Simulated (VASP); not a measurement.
Set up this calculation in VASP 6.6.1, as the native input.

* Task: single point
* Functional: r2SCAN
* Potentials or basis: VASP PAW PBE potentials, release 64 (Ti_sv, H)
* Cutoff: 520 eV
* k mesh: 12 × 12 × 12
* Occupations: methfessel-paxton, width 0.1 eV
* Spin: no spin polarisation
* Dipole correction: no
* Further INCAR settings: ALGO = Normal; EDIFF = 1e-07; NBANDS = 14

The system is TiH2.

```
CELL_PARAMETERS angstrom
-1.59650 1.59650 2.13350
1.59650 -1.59650 2.13350
1.59650 1.59650 -2.13350
ATOMIC_POSITIONS crystal
Ti 0.00656 0.98532 0.02432
H 0.25629 0.73534 0.52447
H 0.75622 0.23530 0.52430
```

The input as run:

POSCAR

```
TiH2
1.0
   -1.5965000000      1.5965000000      2.1335000000
    1.5965000000     -1.5965000000      2.1335000000
    1.5965000000      1.5965000000     -2.1335000000
Ti H
1 2
Direct
    0.0065621227     -0.0146767888      0.0243193725
    0.2562908747      0.7353391513      0.5244743533
    0.7562150026      0.2353016375      0.5243022743
```

INCAR.step1

```
PREC     = Accurate       # precision mode
ENCUT    = 520            # plane-wave cutoff, eV
ISMEAR   = 1              # smearing method
SIGMA    = 0.1            # smearing width, eV
LREAL    = False          # projectors in reciprocal space
LASPH    = True           # aspherical terms in the spheres
NELM     = 60             # most SCF steps
NBANDS   = 14             # bands
GGA      = PE             # functional
ALGO     = Normal         # electronic algorithm
EDIFF    = 1E-4           # SCF threshold, eV
LWAVE    = True           # write WAVECAR
LCHARG   = False          # write CHGCAR
```

INCAR.step2

```
PREC     = Accurate       # precision mode
ENCUT    = 520            # plane-wave cutoff, eV
EDIFF    = 1E-7           # SCF threshold, eV
ISMEAR   = 1              # smearing method
SIGMA    = 0.1            # smearing width, eV
LREAL    = False          # projectors in reciprocal space
LASPH    = True           # aspherical terms in the spheres
NELM     = 60             # most SCF steps
ALGO     = Normal         # electronic algorithm
ISIF     = 2              # what is computed and relaxed
LWAVE    = False          # write WAVECAR
LCHARG   = False          # write CHGCAR
METAGGA  = R2SCAN         # meta-GGA
LMIXTAU  = True         
NBANDS   = 14             # bands
ISTART   = 1
```

KPOINTS

```
Automatic mesh
0
Gamma
  12 12 12
```

Potentials or basis: VASP PAW PBE potentials, release 64 (Ti_sv, H).

The run is started by

```console
$ cat potpaw_PBE.64/Ti_sv/POTCAR potpaw_PBE.64/H/POTCAR > POTCAR
$ cp INCAR.step1 INCAR
$ mpirun -np 1 vasp_std > vasp.out
$ cp INCAR.step2 INCAR
$ mpirun -np 1 vasp_std > vasp.out
```

Results of the run:

```yaml
Pressure: -2.4 GPa
Largest_force: 0.010 eV/Å
Band_gap_on_the_k_mesh: zero (band 7 reaches 8.10 eV, above the bottom of band 8 at 7.61 eV)
```

Caveat: the PAW data sets were made with another functional, which shifts forces and pressure a little.

Wall time 24 min on 1 thread of AMD EPYC 7R43 64-Core Processor (Zen 3), on a shared host, peak memory 0.32 GiB.
